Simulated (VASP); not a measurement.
**TaN: relaxation of cell and atoms with PBE+D3(BJ)**

The system is TaN.

```
Ta N
1.0
     0.00000    2.19291    2.19291
     2.19291    0.00000    2.19291
     2.19291    2.19291    0.00000
Ta N
1 1
Direct
  0.50000 0.50000 0.50000
  0.00000 0.00000 0.00000
```

| Quantity | Value |
| --- | --- |
| Program | VASP 6.6.1 |
| Task | relaxation of cell and atoms |
| Functional | PBE |
| Dispersion | D3(BJ) |
| Potentials or basis | VASP PAW PBE potentials, release 64 (Ta_pv, N) |
| Cutoff | 600 eV |
| k mesh | 16 × 16 × 16 |
| Occupations | gaussian, width 0.1 eV |
| Spin | no spin polarisation |
| Dipole correction | no |
| Further INCAR settings | ALGO = Normal; EDIFF = 1e-07; IBRION = 2; EDIFFG = -0.002; NSW = 100; ISIF = 3 |

- Relaxed volume: 10.56 Å³/atom
- Relaxed cell: a = 3.103 Å, b = 3.103 Å, c = 3.103 Å, α = 60.00°, β = 60.00°, γ = 60.00°
- Space group after relaxing (to 0.1 Å): Fm-3m (No. 225)
- Energy gained by relaxing: 0.0 meV/atom
- Ionic steps: 3
- Pressure after relaxing: 0.0 GPa
- Band gap on the k mesh: zero (bands 8 and 9 overlap by 4.05 eV)
- Dispersion energy per atom: -0.476 eV

Final structure:
```cif
data_structure
_symmetry_space_group_name_H-M 'P 1'
_symmetry_Int_Tables_number 1
_cell_length_a 3.1030
_cell_length_b 3.1030
_cell_length_c 3.1030
_cell_angle_alpha 60.000
_cell_angle_beta 60.000
_cell_angle_gamma 60.000
_cell_volume 21.13
loop_
_atom_site_label
_atom_site_type_symbol
_atom_site_fract_x
_atom_site_fract_y
_atom_site_fract_z
_atom_site_occupancy
Ta1 Ta 0.50000 0.50000 0.50000 1
N1 N 0.00000 0.00000 0.00000 1
```

Levels at points of the mesh, in eV from the Fermi level:
```
           k point  band 5  band 6  band 7  band 8  band 9  band 10  band 11  band 12
(0.00, 0.00, 0.00)   -3.84   -3.84   -3.84   -2.12   -2.12    -2.12     0.07     0.07
(0.50, 0.00, 0.00)  -10.42   -7.62   -7.62    1.93    1.93     2.02     3.85     7.61
(0.50, 0.50, 0.00)   -6.65   -5.50   -4.65   -4.65    2.15     3.59     3.59     4.61
```

Run time: 66 s on 1 thread of Intel Xeon 8481C (shared host), peak memory 0.21 GiB.

Caveat: the highest band is partly filled, so the run has too few bands; spin-orbit coupling is left out, which moves the levels of the heavy elements.
